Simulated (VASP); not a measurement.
# GaP (F-43m) in VASP: single point with PBEsol

Aim: the single point of GaP with PBEsol.

All numbers are computed with VASP 6.6.1; they aren't measurements. Logs are shortened: lines on timing, memory, paths and dates and some standing lists are left out, and cuts for length are marked.

**1. The cell of the first run**

It takes space group F-43m (No. 216, cubic). The conventional cell has a = 5.438 Å, b = 5.438 Å, c = 5.438 Å, α = 90.00°, β = 90.00°, γ = 90.00°. Ga (site symmetry -43m) has 4 P at 2.35 Å within 3.1 Å. Within 3.1 Å of P (site symmetry -43m) lie 4 Ga at 2.35 Å.

**2. Single point, PBEsol**

INCAR reads:

```
SYSTEM = GaP
  ALGO = Normal
  EDIFF = 1E-6
  ENCUT = 500
  GGA = PS
  GGA_COMPAT = .FALSE.
  ISIF = 2
  ISMEAR = -1
  LASPH = .TRUE.
  LCHARG = .TRUE.
  LELF = .TRUE.
  LREAL = Auto
  LVHAR = .TRUE.
  LWAVE = .FALSE.
  NBANDS = 326
  NELM = 120
  PREC = Accurate
  SIGMA = 0.05
```

KPOINTS reads:

```
k-points
0
G
  1 1 1
  0 0 0
```

POSCAR reads:

```
GaP
1.0
   10.8769760000      0.0000000000      0.0000000000
    0.0000000000     10.8769760000      0.0000000000
    0.0000000000      0.0000000000     10.8769760000
Ga P
32 32
Direct
    0.0000000000      0.0000000000      0.0000000000
    0.0000000000      0.0000000000      0.5000000000
    0.0000000000      0.5000000000      0.0000000000
    0.0000000000      0.5000000000      0.5000000000
    0.5000000000      0.0000000000      0.0000000000
    0.5000000000      0.0000000000      0.5000000000
    0.5000000000      0.5000000000      0.0000000000
    0.5000000000      0.5000000000      0.5000000000
    0.2500000000      0.2500000000      0.0000000000
    0.2500000000      0.2500000000      0.5000000000
    0.2500000000      0.7500000000      0.0000000000
    0.2500000000      0.7500000000      0.5000000000
    0.7500000000      0.2500000000      0.0000000000
    0.7500000000      0.2500000000      0.5000000000
    0.7500000000      0.7500000000      0.0000000000
    0.7500000000      0.7500000000      0.5000000000
    0.2500000000      0.0000000000      0.2500000000
    0.2500000000      0.0000000000      0.7500000000
    0.2500000000      0.5000000000      0.2500000000
    0.2500000000      0.5000000000      0.7500000000
    0.7500000000      0.0000000000      0.2500000000
    0.7500000000      0.0000000000      0.7500000000
    0.7500000000      0.5000000000      0.2500000000
    0.7500000000      0.5000000000      0.7500000000
    0.0000000000      0.2500000000      0.2500000000
    0.0000000000      0.2500000000      0.7500000000
    0.0000000000      0.7500000000      0.2500000000
    0.0000000000      0.7500000000      0.7500000000
    0.5000000000      0.2500000000      0.2500000000
    0.5000000000      0.2500000000      0.7500000000
    0.5000000000      0.7500000000      0.2500000000
    0.5000000000      0.7500000000      0.7500000000
    0.1250000000      0.1250000000      0.1250000000
    0.1250000000      0.1250000000      0.6250000000
    0.1250000000      0.6250000000      0.1250000000
    0.1250000000      0.6250000000      0.6250000000
    0.6250000000      0.1250000000      0.1250000000
    0.6250000000      0.1250000000      0.6250000000
    0.6250000000      0.6250000000      0.1250000000
    0.6250000000      0.6250000000      0.6250000000
    0.3750000000      0.3750000000      0.1250000000
    0.3750000000      0.3750000000      0.6250000000
    0.3750000000      0.8750000000      0.1250000000
    0.3750000000      0.8750000000      0.6250000000
    0.8750000000      0.3750000000      0.1250000000
    0.8750000000      0.3750000000      0.6250000000
    0.8750000000      0.8750000000      0.1250000000
    0.8750000000      0.8750000000      0.6250000000
    0.3750000000      0.1250000000      0.3750000000
    0.3750000000      0.1250000000      0.8750000000
    0.3750000000      0.6250000000      0.3750000000
    0.3750000000      0.6250000000      0.8750000000
    0.8750000000      0.1250000000      0.3750000000
    0.8750000000      0.1250000000      0.8750000000
    0.8750000000      0.6250000000      0.3750000000
    0.8750000000      0.6250000000      0.8750000000
    0.1250000000      0.3750000000      0.3750000000
    0.1250000000      0.3750000000      0.8750000000
    0.1250000000      0.8750000000      0.3750000000
    0.1250000000      0.8750000000      0.8750000000
    0.6250000000      0.3750000000      0.3750000000
    0.6250000000      0.3750000000      0.8750000000
    0.6250000000      0.8750000000      0.3750000000
    0.6250000000      0.8750000000      0.8750000000
```

Potentials or basis: VASP PAW PBE potentials, release 64 (Ga_d, P).

On the command line:

```bash
> cat potpaw_PBE.64/Ga_d/POTCAR potpaw_PBE.64/P/POTCAR > POTCAR
> mpirun -np 1 vasp_gam > vasp.out
```

OUTCAR:

```text
SYSTEM = GaP
   EDIFF = 1E-6
   ENCUT = 500
   GGA = PS
   ISIF = 2
   ISMEAR = -1
   LASPH = .TRUE.
   LREAL = Auto
   NELM = 120
   PREC = Accurate

 ion  position               nearest neighbor table
   1  0.000  0.000  0.000-  33 2.35  47 2.35  54 2.35  60 2.35
   2  0.000  0.000  0.500-  34 2.35  48 2.35  53 2.35  59 2.35
   3  0.000  0.500  0.000-  35 2.35  45 2.35  56 2.35  58 2.35
   4  0.000  0.500  0.500-  36 2.35  46 2.35  55 2.35  57 2.35
   5  0.500  0.000  0.000-  37 2.35  43 2.35  50 2.35  64 2.35
   6  0.500  0.000  0.500-  38 2.35  44 2.35  49 2.35  63 2.35
[... 56 lines left out ...]
  63  0.625  0.875  0.375-   6 2.35  16 2.35  21 2.35  31 2.35
  64  0.625  0.875  0.875-   5 2.35  15 2.35  22 2.35  32 2.35

  LATTYP: Found a simple cubic cell.
 ALAT       =    10.8769760000

  Lattice vectors:

 A1 = (  10.8769760000,   0.0000000000,   0.0000000000)
 A2 = (   0.0000000000,  10.8769760000,   0.0000000000)
 A3 = (   0.0000000000,   0.0000000000,  10.8769760000)

Analysis of symmetry for initial positions (statically):
=====================================================================
 Subroutine PRICEL returns following result:

  LATTYP: Found a face centered cubic cell.
 ALAT       =     5.4384880000

  Lattice vectors:

 A1 = (   2.7192440000,  -2.7192440000,   0.0000000000)
 A2 = (   2.7192440000,   0.0000000000,   2.7192440000)
 A3 = (   0.0000000000,  -2.7192440000,   2.7192440000)

  32 primitive cells build up your supercell.

 Routine SETGRP: Setting up the symmetry group for a
 simple cubic supercell.

 Subroutine GETGRP returns: Found 24 space group operations
 (whereof 24 operations were pure point group operations)
 out of a pool of 48 trial point group operations.

The static configuration has the point symmetry T_d .

Analysis of symmetry for dynamics (positions and initial velocities):
=====================================================================
 Subroutine PRICEL returns following result:

  LATTYP: Found a face centered cubic cell.
 ALAT       =     5.4384880000

  Lattice vectors:

 A1 = (   2.7192440000,  -2.7192440000,   0.0000000000)
 A2 = (   2.7192440000,   0.0000000000,   2.7192440000)
 A3 = (   0.0000000000,  -2.7192440000,   2.7192440000)

  32 primitive cells build up your supercell.

 Routine SETGRP: Setting up the symmetry group for a
 simple cubic supercell.
[... 82 lines left out ...]
   LREAL  =      T    real-space projection
   EDIFFG = 0.1E-04   stopping-criterion for IOM
   NSW    =      0    number of steps for IOM
   IBRION =     -1    ionic relax: 0-MD 1-quasi-New 2-CG
   NFREE  =      0    steps in history (QN), initial steepest desc. (CG)
   ISIF   =      2    stress and relaxation
   ISYM   =      2    0-nonsym 1-usesym 2-fastsym
   POTIM  = 0.5000    time-step for ionic-motion
   TEBEG  =    0.0;   TEEND  =   0.0 temperature during run
   PSTRESS=    0.0 pullay stress
   NELECT =     576.0000    total number of electrons
   NUPDOWN=      -1.0000    fix difference up-down
   EMIN   =  10.00;   EMAX   =-10.00  energy-range for DOS
   EFERMI =   0.00;   METHOD = LEGACY
   ISMEAR =    -1;   SIGMA  =   0.05  broadening in eV -4-tet -1-fermi 0-gaus
   EFERMI_NEDOS =   21; number of points for ismear=-14 and -15
   IALGO  =     38    algorithm
   IMIX   =      4    mixing-type and parameters
     AMIX     =   0.40;   BMIX     =  1.00
     AMIX_MAG =   1.60;   BMIX_MAG =  1.00
  volume/ion in A,a.u.               =      20.11       135.69
  Fermi-wavevector in a.u.,A,eV,Ry     =   1.252297  2.366499 21.337321  1.568249
  Thomas-Fermi vector in A             =   2.386204
   LORBIT       =      0    0 simple, 1 ext, 2 COOP (PROOUT), +10 PAW based schemes
   GGA     = PS    functional components
   LHFCALC =     F    Hartree Fock is set to
   AEXX    =    0.0000 exact exchange contribution
   IVDW    =     0    specifies the selected vdW correction
   LEPSILON=     F    determine dielectric tensor
   LRPA    =     F    only Hartree local field effects (RPA)
 non-spin polarized calculation
  energy-cutoff  :      500.00
  volume of cell :     1286.84
 maximum number of plane-waves:     16338
 NGX is ok and might be reduce to    80

 number of electron     576.0000851 magnetization

 Free energy of the ion-electron system (eV)
  ---------------------------------------------------
  ext. energy  EPLUGINS =         0.00000000
  ---------------------------------------------------
  free energy    TOTEN  =      -312.27641992 eV

  energy without entropy =     -312.27641556  energy(sigma->0) =     -312.27641774

 E-fermi :   5.4199     XC(G=0): -10.0307

 val. band max:        4.6902245351   @ k =   0.0000   0.0000   0.0000
 cond. band min:       6.1564740254   @ k =   0.0000   0.0000   0.0000
 fundamental gap:      1.4662494902
 Fermi energy:         5.4198708996

 k-point     1 :       0.0000    0.0000    0.0000
  band No.  band energies     occupation
      1     -10.0356      2.00000
      2     -10.0356      2.00000
      3     -10.0356      2.00000
      4     -10.0155      2.00000
      5     -10.0155      2.00000
      6     -10.0155      2.00000
[... 292 lines left out ...]
    299       6.4814      0.00000
    300       6.7286      0.00000
 [bands above 300 left out]

------------------------ aborting loop because EDIFF is reached ----------------------------------------

  FORCE on cell =-STRESS in cart. coord.  units (eV):
  Direction    XX          YY          ZZ          XY          YZ          ZX
  --------------------------------------------------------------------------------------
  -------------------------------------------------------------------------------------
  Total        2.9908000      2.9908000      2.9908000     -0.0000000     -0.0000000      0.0000000
  in kB        3.7236893      3.7236893      3.7236893     -0.0000000     -0.0000000      0.0000000
  external PRESSURE =       3.7236893 kB  Pullay stress =       0.0000000 kB

 VOLUME and BASIS-vectors are now :
 -----------------------------------------------------------------------------
  energy-cutoff  :      500.00
  volume of cell :     1286.84
      direct lattice vectors                 reciprocal lattice vectors
    10.876976000  0.000000000  0.000000000     0.091937318  0.000000000  0.000000000
     0.000000000 10.876976000  0.000000000     0.000000000  0.091937318  0.000000000
     0.000000000  0.000000000 10.876976000     0.000000000  0.000000000  0.091937318

 POSITION                                       TOTAL-FORCE (eV/Angst)
 -----------------------------------------------------------------------------------
      0.00000      0.00000      0.00000        -0.000000      0.000000     -0.000000
      0.00000      0.00000      5.43849         0.000000      0.000000     -0.000000
      0.00000      5.43849      0.00000         0.000000      0.000000     -0.000000
      0.00000      5.43849      5.43849        -0.000000     -0.000000     -0.000000
      5.43849      0.00000      0.00000         0.000000      0.000000     -0.000000
      5.43849      0.00000      5.43849         0.000000     -0.000000      0.000000
[... 56 lines left out ...]
      6.79811      9.51735      4.07887         0.000000     -0.000000      0.000000
      6.79811      9.51735      9.51735         0.000000     -0.000000     -0.000000
 -----------------------------------------------------------------------------------
    total drift:                               -0.000000     -0.000000      0.000000

  FREE ENERGIE OF THE ION-ELECTRON SYSTEM (eV)
  ---------------------------------------------------
  free  energy   TOTEN  =      -312.2764199190 eV

  energy  without entropy=     -312.2764155554  energy(sigma->0) =     -312.27641774
```

Wall time 8.4 min (1 thread of Intel Xeon Platinum 8375C at 2.90GHz (Ice Lake), shared host); peak memory 0.97 GiB.

What came out:

| Property | Result |
| --- | --- |
| Free energy | -312.2764 eV |
| Pressure | 0.4 GPa |
| Band gap on the k mesh | 1.47 eV |

Caveat: the k points lie up to 0.58 Å⁻¹ apart; the PAW data sets were made with another functional, which shifts forces and pressure a little; an odd mesh through Γ misses points on the zone boundary, where band edges can lie.
